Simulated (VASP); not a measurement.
# ZrSi3 (Pm-3m) in VASP: single point with PBE

Aim: the single point of ZrSi3 with PBE.

Everything below comes from runs of VASP 6.6.1. Logs are shortened: lines on timing, memory, paths and dates and some standing lists are left out, and cuts for length are marked.

## Step 1: The cell of the first run

Symmetry: Pm-3m, No. 221, cubic system. Conventional cell: a = 3.990 Å, b = 3.990 Å, c = 3.990 Å, α = 90.00°, β = 90.00°, γ = 90.00°. Within 3.7 Å of Zr (site symmetry m-3m) lie 12 Si at 2.82 Å. Within 3.7 Å of Si (site symmetry 4/mmm) lie 4 Zr at 2.82 Å and 8 Si at 2.82 Å.

## Step 2: Single point, PBE, non-collinear spin, zero start, spin-orbit coupling

POSCAR reads:

```
ZrSi3
1.0
    3.9899433751      0.0000000000      0.0000000000
    0.0000000000      3.9899433751      0.0000000000
    0.0000000000      0.0000000000      3.9899433751
Zr Si
1 3
Direct
    0.0000000000      0.0000000000      0.0000000000
    0.0000000000      0.5000000000      0.5000000000
    0.5000000000      0.5000000000      0.0000000000
    0.5000000000      0.0000000000      0.5000000000
```

INCAR.step1 reads:

```
PREC = Accurate
ENCUT = 520
EDIFF = 1E-6
ISMEAR = 0
SIGMA = 0.05
LREAL = F
LASPH = T
NELM = 150
ALGO = Normal
ISIF = 2
LWAVE = F
LCHARG = T
MAGMOM = 0 0 0 0 0 0 0 0 0 0 0 0
LSORBIT = T
GGA_COMPAT = F
LORBMOM = T
LMAXMIX = 4
GGA = PE
NBANDS = 38
```

KPOINTS.step1 reads:

```
Automatic mesh
0
Gamma
  8 8 8
```

INCAR.step2 reads:

```
PREC = Accurate
ENCUT = 520
EDIFF = 1E-6
ISMEAR = -5
SIGMA = 0.05
LREAL = F
LASPH = T
NELM = 150
ALGO = Normal
ISIF = 2
LWAVE = F
LCHARG = F
MAGMOM = 0 0 0 0 0 0 0 0 0 0 0 0
LORBIT = 11
LSORBIT = T
GGA_COMPAT = F
LORBMOM = T
LMAXMIX = 4
GGA = PE
NBANDS = 38
NEDOS = 2001
ICHARG = 11
```

KPOINTS.step2 reads:

```
Automatic mesh
0
Gamma
  12 12 12
```

Potentials or basis: VASP PAW PBE potentials, release 64 (Zr_sv, Si).

Started as:

```bash
cat potpaw_PBE.64/Zr_sv/POTCAR potpaw_PBE.64/Si/POTCAR > POTCAR
cp INCAR.step1 INCAR
cp KPOINTS.step1 KPOINTS
mpirun -np 1 vasp_ncl > vasp.out
cp INCAR.step2 INCAR
cp KPOINTS.step2 KPOINTS
mpirun -np 1 vasp_ncl > vasp.out
```

OUTCAR:

```text
PREC = Accurate
   ENCUT = 520
   EDIFF = 1E-6
   ISMEAR = -5
   LREAL = F
   LASPH = T
   NELM = 150
   ISIF = 2
   LORBIT = 11
   LSORBIT = T
   GGA = PE
   ICHARG = 11

 ion  position               nearest neighbor table
   1  0.000  0.000  0.000-   2 2.82   3 2.82   4 2.82   2 2.82   4 2.82   2 2.82   3 2.82   2 2.82
                             3 2.82   4 2.82   4 2.82   3 2.82
   2  0.000  0.500  0.500-   1 2.82   3 2.82   4 2.82   1 2.82   3 2.82   1 2.82   4 2.82   1 2.82
                             3 2.82   4 2.82   3 2.82   4 2.82
   3  0.500  0.500  0.000-   1 2.82   2 2.82   4 2.82   2 2.82   4 2.82   1 2.82   4 2.82   4 2.82
                             1 2.82   2 2.82   2 2.82   1 2.82
   4  0.500  0.000  0.500-   1 2.82   2 2.82   3 2.82   1 2.82   3 2.82   2 2.82   3 2.82   3 2.82
                             1 2.82   2 2.82   1 2.82   2 2.82

  LATTYP: Found a simple cubic cell.
 ALAT       =     3.9899433751

  Lattice vectors:

 A1 = (   3.9899433751,   0.0000000000,   0.0000000000)
 A2 = (   0.0000000000,   3.9899433751,   0.0000000000)
 A3 = (   0.0000000000,   0.0000000000,   3.9899433751)

Analysis of symmetry for initial positions (statically):
=====================================================================
 Subroutine PRICEL returns:
 Original cell was already a primitive cell.

 Routine SETGRP: Setting up the symmetry group for a
 simple cubic supercell.

 Subroutine GETGRP returns: Found 48 space group operations
 (whereof 48 operations were pure point group operations)
 out of a pool of 48 trial point group operations.

The static configuration has the point symmetry O_h .

Analysis of symmetry for dynamics (positions and initial velocities):
=====================================================================
 Subroutine PRICEL returns:
 Original cell was already a primitive cell.

 Routine SETGRP: Setting up the symmetry group for a
 simple cubic supercell.

 Subroutine GETGRP returns: Found 48 space group operations
 (whereof 48 operations were pure point group operations)
 out of a pool of 48 trial point group operations.

The dynamic configuration has the point symmetry O_h .

Analysis of structural, dynamic, and magnetic symmetry:
=====================================================================
 Subroutine PRICEL returns:
 Original cell was already a primitive cell.

 Routine SETGRP: Setting up the symmetry group for a
 simple cubic supercell.

 Subroutine GETGRP returns: Found 48 space group operations
 (whereof 48 operations were pure point group operations)
 out of a pool of 48 trial point group operations.

The overall configuration has the point symmetry O_h .

 Subroutine INISYM returns: Found 48 space group operations
 (whereof 48 operations are pure point group operations),
 and found     1 'primitive' translations

----------------------------------------------------------------------------------------

                                     Primitive cell

  volume of cell :      63.5185

  direct lattice vectors                    reciprocal lattice vectors
     3.989943375  0.000000000  0.000000000     0.250630123  0.000000000  0.000000000
     0.000000000  3.989943375  0.000000000     0.000000000  0.250630123  0.000000000
     0.000000000  0.000000000  3.989943375     0.000000000  0.000000000  0.250630123

  length of vectors
     3.989943375  3.989943375  3.989943375     0.250630123  0.250630123  0.250630123

  position of ions in fractional coordinates (direct lattice)
     0.000000000  0.000000000  0.000000000
     0.000000000  0.500000000  0.500000000
     0.500000000  0.500000000  0.000000000
     0.500000000  0.000000000  0.500000000

  ion indices of the primitive-cell ions
   primitive index   ion index
                 1           1
                 2           2
                 3           3
                 4           4

----------------------------------------------------------------------------------------

 KPOINTS: Automatic mesh

Automatic generation of k-mesh.
 Grid dimensions read from file:
[... 111 lines left out ...]

  energy without entropy =      -25.39583802  energy(sigma->0) =      -25.39583802

 E-fermi :  10.6900     XC(G=0): -11.3708

 val. band max:       10.7771985201   @ k =   0.5000   0.1667   0.0000
 cond. band min:      10.5625641627   @ k =   0.1667   0.0000   0.0000
 fundamental gap:     -0.2146343574
 Fermi energy:        10.6899768115

 k-point     1 :       0.0000    0.0000    0.0000
  band No.  band energies     occupation
      1     -38.6887      1.00000
      2     -38.6887      1.00000
      3     -17.9350      1.00000
      4     -17.9350      1.00000
      5     -16.2351      1.00000
      6     -16.2351      1.00000
[... 925 lines left out ...]
     35      14.6859      0.00000
     36      14.6859      0.00000

 [... further k-points ...]

 [bands above 36 left out]

------------------------ aborting loop because EDIFF is reached ----------------------------------------

  FORCE on cell =-STRESS in cart. coord.  units (eV):
  Direction    XX          YY          ZZ          XY          YZ          ZX
  --------------------------------------------------------------------------------------
  -------------------------------------------------------------------------------------
  Total       -0.0535664     -0.0535664     -0.0535664     -0.0000000     -0.0000000     -0.0000000
  in kB       -1.3511481     -1.3511481     -1.3511481     -0.0000000     -0.0000000     -0.0000000
  external PRESSURE =      -1.3511481 kB  Pullay stress =       0.0000000 kB

 VOLUME and BASIS-vectors are now :
 -----------------------------------------------------------------------------
  energy-cutoff  :      520.00
  volume of cell :       63.52
      direct lattice vectors                 reciprocal lattice vectors
     3.989943375  0.000000000  0.000000000     0.250630123  0.000000000  0.000000000
     0.000000000  3.989943375  0.000000000     0.000000000  0.250630123  0.000000000
     0.000000000  0.000000000  3.989943375     0.000000000  0.000000000  0.250630123

 POSITION                                       TOTAL-FORCE (eV/Angst)
 -----------------------------------------------------------------------------------
      0.00000      0.00000      0.00000         0.000000      0.000000      0.000000
      0.00000      1.99497      1.99497         0.000000      0.000000      0.000000
      1.99497      1.99497      0.00000         0.000000      0.000000      0.000000
      1.99497      0.00000      1.99497         0.000000      0.000000      0.000000
 -----------------------------------------------------------------------------------
    total drift:                               -0.000000     -0.000000     -0.000000

  FREE ENERGIE OF THE ION-ELECTRON SYSTEM (eV)
  ---------------------------------------------------
  free  energy   TOTEN  =       -25.3958380170 eV

  energy  without entropy=      -25.3958380170  energy(sigma->0) =      -25.39583802

 orbital moment (x)

 # of ion     p       d       tot
 ----------------------------------------
  1         0.000   0.000   0.000
  2        -0.000   0.000  -0.000
  3        -0.000   0.000  -0.000
  4        -0.000   0.000  -0.000
 ----------------------------------------
           -0.000   0.000  -0.000

 orbital moment (y)

 # of ion     p       d       tot
 ----------------------------------------
  1        -0.000  -0.000  -0.000
  2         0.000   0.000   0.000
  3         0.000   0.000   0.000
  4         0.000   0.000   0.000
 ----------------------------------------
            0.000  -0.000  -0.000

 orbital moment (z)

 # of ion     p       d       tot
 ----------------------------------------
  1         0.000   0.000   0.000
  2         0.000   0.000   0.000
  3         0.000   0.000   0.000
  4         0.000   0.000   0.000
 ----------------------------------------
            0.000   0.000   0.000

 Spin-Orbit-Coupling matrix elements

 Ion:    1  E_soc:     -0.1417811
 l=   1
     0.0000000    -0.0229052    -0.0229052
    -0.0229052     0.0000000    -0.0229052
    -0.0229052    -0.0229052     0.0000000
 l=   2
     0.0000000    -0.0001486     0.0000000    -0.0001486    -0.0005763
    -0.0001486     0.0000000    -0.0004322    -0.0001486    -0.0001441
     0.0000000    -0.0004322     0.0000000    -0.0004322     0.0000000
    -0.0001486    -0.0001486    -0.0004322     0.0000000    -0.0001441
    -0.0005763    -0.0001441     0.0000000    -0.0001441     0.0000000
 l=   3
     0.0000000     0.0000000     0.0000000     0.0000000     0.0000000     0.0000000     0.0000000
     0.0000000     0.0000000     0.0000000     0.0000000     0.0000000     0.0000000     0.0000000
     0.0000000     0.0000000     0.0000000     0.0000000     0.0000000     0.0000000     0.0000000
     0.0000000     0.0000000     0.0000000     0.0000000     0.0000000     0.0000000     0.0000000
[... 49 lines left out ...]
 l=   2
     0.0000000     0.0000000     0.0000000     0.0000000     0.0000000
     0.0000000     0.0000000     0.0000000     0.0000000     0.0000000
     0.0000000     0.0000000     0.0000000     0.0000000     0.0000000
     0.0000000     0.0000000     0.0000000     0.0000000     0.0000000
     0.0000000     0.0000000     0.0000000     0.0000000     0.0000000
 l=   3
     0.0000000     0.0000000     0.0000000     0.0000000     0.0000000     0.0000000     0.0000000
     0.0000000     0.0000000     0.0000000     0.0000000     0.0000000     0.0000000     0.0000000
     0.0000000     0.0000000     0.0000000     0.0000000     0.0000000     0.0000000     0.0000000
     0.0000000     0.0000000     0.0000000     0.0000000     0.0000000     0.0000000     0.0000000
     0.0000000     0.0000000     0.0000000     0.0000000     0.0000000     0.0000000     0.0000000
     0.0000000     0.0000000     0.0000000     0.0000000     0.0000000     0.0000000     0.0000000
     0.0000000     0.0000000     0.0000000     0.0000000     0.0000000     0.0000000     0.0000000

 total charge

# of ion       s       p       d       tot
------------------------------------------
    1        2.157   5.975   1.773   9.905
    2        0.804   0.786   0.000   1.590
    3        0.804   0.786   0.000   1.590
    4        0.804   0.786   0.000   1.590
--------------------------------------------------
tot          4.567   8.334   1.773  14.675

 magnetization (x)

# of ion       s       p       d       tot
------------------------------------------
    1       -0.000  -0.000  -0.000  -0.000
    2       -0.000   0.000   0.000   0.000
    3        0.000  -0.000   0.000  -0.000
    4        0.000   0.000   0.000   0.000
--------------------------------------------------
tot         -0.000  -0.000  -0.000  -0.000

 magnetization (y)

# of ion       s       p       d       tot
------------------------------------------
    1        0.000   0.000   0.000   0.000
    2        0.000   0.000   0.000   0.000
    3        0.000   0.000   0.000   0.000
    4        0.000  -0.000   0.000  -0.000
--------------------------------------------------
tot          0.000   0.000   0.000   0.000

 magnetization (z)

# of ion       s       p       d       tot
------------------------------------------
    1        0.000   0.000   0.000   0.000
    2       -0.000  -0.000   0.000  -0.000
    3        0.000   0.000   0.000   0.000
    4        0.000   0.000   0.000   0.000
--------------------------------------------------
tot          0.000   0.000   0.000   0.000
```

It took 5.4 min on 1 thread of Intel Xeon Platinum 8259CL at 2.50GHz (Skylake/Cascade Lake), shared host; peak memory 0.45 GiB.

What came out:

| Property | Result |
| --- | --- |
| Net moment | 0.00 μB per cell |
| Valence electrons inside the program's atomic spheres | Zr 9.90; Si 1.59 |

Moments on the atoms (μB; x, y, z):
```
Zr  0.00 0.00 0.00
Si  0.00 0.00 0.00
Si  0.00 0.00 0.00
Si  0.00 0.00 0.00
```
